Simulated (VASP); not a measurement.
# Zr2SiC2 (P1) in VASP: single point with PBE

Aim: the single point of Zr2SiC2 with PBE.

Program: VASP 6.6.1. These are calculated values, not measurements. Logs are shortened: lines on timing, memory, paths and dates and some standing lists are left out, and cuts for length are marked.

### Step 1. The cell of the first run

The typed cell holds 5 atoms: a = 3.902 Å, b = 3.949 Å, c = 6.202 Å, α = 107.45°, β = 91.34°, γ = 118.23°.

### Step 2. Single point, PBE, collinear spin

INCAR reads:

```
SYSTEM = Zr2SiC2
PREC     = Accurate       ! precision mode
ENCUT    = 600            ! plane-wave cutoff, eV
EDIFF    = 1E-6           ! SCF threshold, eV
ISMEAR   = 0              ! smearing method
SIGMA    = 0.1            ! smearing width, eV
LREAL    = .FALSE.        ! projectors in reciprocal space
LASPH    = .TRUE.         ! aspherical terms in the spheres
NELM     = 200            ! most SCF steps
ALGO     = Normal         ! electronic algorithm
ISIF     = 2              ! what is computed and relaxed
LWAVE    = .FALSE.        ! write WAVECAR
LCHARG   = .FALSE.        ! write CHGCAR
ISPIN    = 2              ! spin polarisation
MAGMOM   = 1 1 0 0 0      ! initial moments
LORBIT   = 11             ! projections on sites
LMAXMIX  = 4              ! l up to which the mixer works
GGA      = PE             ! functional
NBANDS   = 30             ! bands
GGA_COMPAT= .FALSE.
```

KPOINTS reads:

```
Automatic mesh
0
G
  6 6 4
  0 0 0
```

POSCAR reads:

```
Zr2SiC2
1.0
    3.9021998986      0.0000000000      0.0000000000
   -1.8676848885      3.4789170658      0.0000000000
   -0.1449588972     -2.1880840698      5.8008763350
Zr Si C
2 1 2
Direct
    0.2289926268      0.4543888378      0.1999469449
    0.7561215895      0.5516821097      0.8000976047
    0.0544520879      0.9774329037      0.5008413733
    0.0863045179      0.2223717893      0.8176751297
    0.8741291779      0.7941243594      0.1814389473
```

Potentials or basis: VASP PAW PBE potentials, release 64 (Zr_sv, Si, C).

Started as:

```bash
> cat potpaw_PBE.64/Zr_sv/POTCAR potpaw_PBE.64/Si/POTCAR potpaw_PBE.64/C/POTCAR > POTCAR
> mpirun -np 1 vasp_std > vasp.out
```

OUTCAR:

```text
SYSTEM = Zr2SiC2
   PREC = Accurate
   ENCUT = 600
   EDIFF = 1E-6
   ISMEAR = 0
   LREAL = .FALSE.
   LASPH = .TRUE.
   NELM = 200
   ISIF = 2
   ISPIN = 2
   LORBIT = 11
   GGA = PE

 ion  position               nearest neighbor table
   1  0.229  0.454  0.200-   4 2.22   5 2.25   5 2.26   5 2.36   3 2.70   3 2.91   3 3.04   2 3.24
                             2 3.25   2 3.28
   2  0.756  0.552  0.800-   5 2.21   4 2.24   4 2.30   4 2.33   3 2.73   3 2.78   3 3.16   1 3.24
                             1 3.25   1 3.28
   3  0.054  0.977  0.501-   5 1.88   4 1.88   1 2.70   2 2.73   2 2.78   1 2.91   1 3.04   2 3.16

   4  0.086  0.222  0.818-   3 1.88   1 2.22   2 2.24   2 2.30   2 2.33
   5  0.874  0.794  0.181-   3 1.88   2 2.21   1 2.25   1 2.26   1 2.36

  LATTYP: Found a triclinic cell.
 ALAT       =     3.9485580651
 B/A-ratio  =     1.0206639258
 C/A-ratio  =     1.5890167114
 COS(alpha) =     0.0156584479
 COS(beta)  =     0.3329905132
 COS(gamma) =     0.5217672750

  Lattice vectors:

 A1 = (   1.8676848885,  -3.4789170658,   0.0000000000)
 A2 = (  -2.0345150101,  -3.4789170658,   0.0000000000)
 A3 = (   2.0126437857,  -1.2908329960,  -5.8008763350)

Analysis of symmetry for initial positions (statically):
=====================================================================
 Subroutine PRICEL returns:
 Original cell was already a primitive cell.

 Routine SETGRP: Setting up the symmetry group for a
 triclinic supercell.

 Subroutine GETGRP returns: Found  1 space group operations
 (whereof  1 operations were pure point group operations)
 out of a pool of  2 trial point group operations.

The static configuration has the point symmetry C_1 .

Analysis of symmetry for dynamics (positions and initial velocities):
=====================================================================
 Subroutine PRICEL returns:
 Original cell was already a primitive cell.

 Routine SETGRP: Setting up the symmetry group for a
 triclinic supercell.

 Subroutine GETGRP returns: Found  1 space group operations
 (whereof  1 operations were pure point group operations)
 out of a pool of  2 trial point group operations.

The dynamic configuration has the point symmetry C_1 .

Analysis of structural, dynamic, and magnetic symmetry:
=====================================================================
 Subroutine PRICEL returns:
 Original cell was already a primitive cell.

 Routine SETGRP: Setting up the symmetry group for a
 triclinic supercell.

 Subroutine GETGRP returns: Found  1 space group operations
 (whereof  1 operations were pure point group operations)
 out of a pool of  2 trial point group operations.

The overall configuration has the point symmetry C_1 .

 Subroutine INISYM returns: Found  1 space group operations
 (whereof  1 operations are pure point group operations),
 and found     1 'primitive' translations

----------------------------------------------------------------------------------------

                                     Primitive cell

  volume of cell :      78.7494

  direct lattice vectors                    reciprocal lattice vectors
     3.902199899  0.000000000  0.000000000     0.256265703  0.137578324  0.058298249
    -1.867684888  3.478917066  0.000000000     0.000000000  0.287445772  0.108424224
    -0.144958897 -2.188084070  5.800876335     0.000000000  0.000000000  0.172387747

  length of vectors
     3.902199899  3.948558065  6.201523299     0.296645566  0.307214719  0.172387747

  position of ions in fractional coordinates (direct lattice)
     0.228992627  0.454388838  0.199946945
     0.756121589  0.551682110  0.800097605
     0.054452088  0.977432904  0.500841373
     0.086304518  0.222371789  0.817675130
     0.874129178  0.794124359  0.181438947

  ion indices of the primitive-cell ions
   primitive index   ion index
                 1           1
                 2           2
                 3           3
                 4           4
                 5           5

----------------------------------------------------------------------------------------

[... 28 lines left out ...]
  0.333333  0.000000 -0.000000      2.000000
  0.500000  0.000000 -0.000000      1.000000
  0.000000  0.166667 -0.000000      2.000000
  0.166667  0.166667  0.000000      2.000000
[... 16 lines left out ...]
  0.333333  0.000000  0.250000      2.000000
  0.500000  0.000000  0.250000      2.000000
 [... further k-points ...]
   k-points           NKPTS =     76   k-points in BZ     NKDIM =     76   number of bands    NBANDS=     30
   number of dos      NEDOS =    301   number of ions     NIONS =      5
   total plane-waves  NPLWV =  51200
   dimension x,y,z NGX =    32 NGY =   32 NGZ =   50
   dimension x,y,z NGXF=    64 NGYF=   64 NGZF=  100
   ions per type =               2   1   2
   NGX,Y,Z   is equivalent  to a cutoff of  13.63, 13.47, 13.40 a.u.
   NGXF,Y,Z  is equivalent  to a cutoff of  27.27, 26.95, 26.81 a.u.
 SYSTEM =  Zr2SiC2
   PREC   = accura    normal or accurate (medium, high low for compatibility)
   ISTART =      0    job   : 0-new  1-cont  2-samecut
   ICHARG =      2    charge: 1-file 2-atom 10-const
   ISPIN  =      2    spin polarized calculation?
   LNONCOLLINEAR =      F non collinear calculations
   LSORBIT =      F    spin-orbit coupling
   LASPH  =      T    aspherical Exc in radial PAW
   ENCUT  =  600.0 eV  44.10 Ry    6.64 a.u.   7.79  7.89 12.39*2*pi/ulx,y,z
   NELM   =    200;   NELMIN=  2; NELMDL= -5     # of ELM steps
   EDIFF  = 0.1E-05   stopping-criterion for ELM
   LREAL  =      F    real-space projection
   EDIFFG = 0.1E-04   stopping-criterion for IOM
   NSW    =      0    number of steps for IOM
   IBRION =     -1    ionic relax: 0-MD 1-quasi-New 2-CG
   NFREE  =      0    steps in history (QN), initial steepest desc. (CG)
   ISIF   =      2    stress and relaxation
   ISYM   =      2    0-nonsym 1-usesym 2-fastsym
   POTIM  = 0.5000    time-step for ionic-motion
   TEBEG  =    0.0;   TEEND  =   0.0 temperature during run
   PSTRESS=    0.0 pullay stress
   NELECT =      36.0000    total number of electrons
   NUPDOWN=      -1.0000    fix difference up-down
   EMIN   =  10.00;   EMAX   =-10.00  energy-range for DOS
   EFERMI =   0.00;   METHOD = LEGACY
   ISMEAR =     0;   SIGMA  =   0.10  broadening in eV -4-tet -1-fermi 0-gaus
   EFERMI_NEDOS =   21; number of points for ismear=-14 and -15
   IALGO  =     38    algorithm
   IMIX   =      4    mixing-type and parameters
     AMIX     =   0.40;   BMIX     =  1.00
     AMIX_MAG =   1.60;   BMIX_MAG =  1.00
  volume/ion in A,a.u.               =      15.75       106.29
  Fermi-wavevector in a.u.,A,eV,Ry     =   1.261130  2.383191 21.639378  1.590449
  Thomas-Fermi vector in A             =   2.394605
   LORBIT       =     11    0 simple, 1 ext, 2 COOP (PROOUT), +10 PAW based schemes
   GGA     = PE    functional components
   LHFCALC =     F    Hartree Fock is set to
   AEXX    =    0.0000 exact exchange contribution
   IVDW    =     0    specifies the selected vdW correction
   LEPSILON=     F    determine dielectric tensor
   LRPA    =     F    only Hartree local field effects (RPA)
 spin polarized calculation
 Gauss-broadening in eV      SIGMA  =   0.10
  energy-cutoff  :      600.00
  volume of cell :       78.75
 maximum number of plane-waves:      2647
   NGX = 15   NGY = 15   NGZ = 25

 number of electron      36.0000000 magnetization       0.0038657

 number of electron      36.0000000 magnetization      -0.0002966

 Free energy of the ion-electron system (eV)
  ---------------------------------------------------
  ext. energy  EPLUGINS =         0.00000000
  ---------------------------------------------------
  free energy    TOTEN  =       -42.42452282 eV

  energy without entropy =      -42.42076067  energy(sigma->0) =      -42.42264175

 E-fermi :   8.1021     XC(G=0): -10.8206

 val. band max:        8.0389108256   @ k =   0.3333   0.3333   0.5000
 cond. band min:       8.1174215480   @ k =   0.3333   0.3333   0.2500
 fundamental gap:      0.0785107225
 Fermi energy:         8.1020803363

 spin component 1

 k-point     1 :       0.0000    0.0000    0.0000
  band No.  band energies     occupation
      1     -40.7753      1.00000
      2     -40.6858      1.00000
      3     -19.0291      1.00000
      4     -18.8928      1.00000
      5     -18.8837      1.00000
      6     -18.7589      1.00000
[... 781 lines left out ...]
     29      15.3710      0.00000
     30      16.4844      0.00000

 [... further k-points ...]

 spin component 2

 k-point     1 :       0.0000    0.0000    0.0000
  band No.  band energies     occupation
      1     -40.7750      1.00000
      2     -40.6856      1.00000
      3     -19.0291      1.00000
      4     -18.8928      1.00000
      5     -18.8838      1.00000
      6     -18.7589      1.00000
[... 781 lines left out ...]
     29      15.3710      0.00000
     30      16.4796      0.00000

 [... further k-points ...]

------------------------ aborting loop because EDIFF is reached ----------------------------------------

  FORCE on cell =-STRESS in cart. coord.  units (eV):
  Direction    XX          YY          ZZ          XY          YZ          ZX
  --------------------------------------------------------------------------------------
  -------------------------------------------------------------------------------------
  Total        0.0934115     -0.0043877      0.0082342     -0.0229727      0.0045779      0.0051563
  in kB        1.9004824     -0.0892689      0.1675266     -0.4673860      0.0931381      0.1049070
  external PRESSURE =       0.6595800 kB  Pullay stress =       0.0000000 kB

 VOLUME and BASIS-vectors are now :
 -----------------------------------------------------------------------------
  energy-cutoff  :      600.00
  volume of cell :       78.75
      direct lattice vectors                 reciprocal lattice vectors
     3.902199899  0.000000000  0.000000000     0.256265703  0.137578324  0.058298249
    -1.867684888  3.478917066  0.000000000     0.000000000  0.287445772  0.108424224
    -0.144958897 -2.188084070  5.800876335     0.000000000  0.000000000  0.172387747

 POSITION                                       TOTAL-FORCE (eV/Angst)
 -----------------------------------------------------------------------------------
      0.01594      1.14328      1.15987         0.008349      0.007702      0.028625
      1.80419      0.16858      4.64127        -0.019781      0.007045     -0.001456
     -1.68566      2.30452      2.90532         0.003724     -0.001004     -0.016626
     -0.19707     -1.01553      4.74323         0.007923     -0.007166     -0.008244
      1.90155      2.36569      1.05250        -0.000215     -0.006576     -0.002299
 -----------------------------------------------------------------------------------
    total drift:                               -0.000023     -0.000012      0.000003

  FREE ENERGIE OF THE ION-ELECTRON SYSTEM (eV)
  ---------------------------------------------------
  free  energy   TOTEN  =       -42.4245228208 eV

  energy  without entropy=      -42.4207606705  energy(sigma->0) =      -42.42264175

 total charge

# of ion       s       p       d       tot
------------------------------------------
    1        2.175   6.005   1.678   9.858
    2        2.178   6.005   1.687   9.870
    3        0.725   0.965   0.000   1.690
    4        0.881   1.541   0.000   2.422
    5        0.882   1.542   0.000   2.424
--------------------------------------------------
tot          6.841  16.058   3.364  26.263

 magnetization (x)

# of ion       s       p       d       tot
------------------------------------------
    1        0.000   0.000   0.000   0.000
    2        0.000   0.000   0.000   0.000
    3        0.000   0.000   0.000   0.000
    4       -0.000  -0.000   0.000  -0.000
    5       -0.000  -0.000   0.000  -0.000
--------------------------------------------------
tot          0.000  -0.000   0.000   0.000
```

It took 12 min on 1 thread of Intel Xeon 8259CL, shared host; peak memory 0.49 GiB.

Results:

```yaml
Free_energy: -42.4245 eV
Pressure: 0.1 GPa
Largest_force: 0.031 eV/Å
Band_gap_on_the_k_mesh: zero (filled and empty bands overlap)
Net_moment: 0.00 μB per cell
Valence_electrons_inside_the_program's_atomic_spheres: Zr 9.86, 9.87; Si 1.69; C 2.42
```

Forces in eV/Å, atoms in the order of the input:
```
Zr   0.008  0.008  0.029
Zr  -0.020  0.007 -0.001
Si   0.004 -0.001 -0.017
C    0.008 -0.007 -0.008
C    0.000 -0.007 -0.002
```

Levels at points of the mesh, in eV from the Fermi level:
Spin up:
```
           k point  band 16  band 17  band 18  band 19  band 20  band 21
(0.00, 0.00, 0.00)    -3.08    -2.24     0.58     0.61     1.85     1.89
(0.50, 0.00, 0.00)    -2.50    -2.13    -0.51     0.62     1.05     1.30
(0.00, 0.50, 0.00)    -1.87    -1.56    -0.81     0.52     1.79     2.21
(0.50, 0.50, 0.00)    -2.51    -2.17    -0.43     0.51     0.93     1.26
(0.00, 0.00, 0.50)    -3.50    -0.57    -0.39     1.05     1.52     1.79
(0.50, 0.00, 0.50)    -1.91    -1.63    -0.76     0.65     1.70     2.43
(0.00, 0.50, 0.50)    -2.43    -2.11    -0.60     0.73     0.97     1.40
(0.50, 0.50, 0.50)    -1.94    -1.72    -0.63     0.84     1.44     2.62
```
Spin down:
```
           k point  band 14  band 15  band 16  band 17  band 18  band 19  band 20  band 21  band 22  band 23
(0.00, 0.00, 0.00)    -3.90    -3.68    -3.08    -2.24     0.58     0.61     1.85     1.89     2.79     3.89
(0.50, 0.00, 0.00)    -3.11    -2.95    -2.50    -2.13    -0.51     0.62     1.05     1.30     2.30     3.04
(0.00, 0.50, 0.00)    -3.57    -2.72    -1.87    -1.56    -0.81     0.52     1.79     2.21     2.56     2.64
(0.50, 0.50, 0.00)    -3.09    -3.00    -2.51    -2.17    -0.43     0.51     0.93     1.26     2.42     3.13
(0.00, 0.00, 0.50)    -3.93    -3.65    -3.50    -0.57    -0.39     1.05     1.52     1.79     1.93     4.71
(0.50, 0.00, 0.50)    -3.52    -2.79    -1.91    -1.63    -0.76     0.65     1.70     2.43     2.60     2.67
(0.00, 0.50, 0.50)    -3.13    -2.87    -2.43    -2.11    -0.60     0.73     0.97     1.40     2.23     2.97
(0.50, 0.50, 0.50)    -3.40    -2.84    -1.94    -1.72    -0.63     0.84     1.44     2.62     2.64     2.83
```

The gap in the log of VASP goes by the Fermi energy; the results here count the filled bands.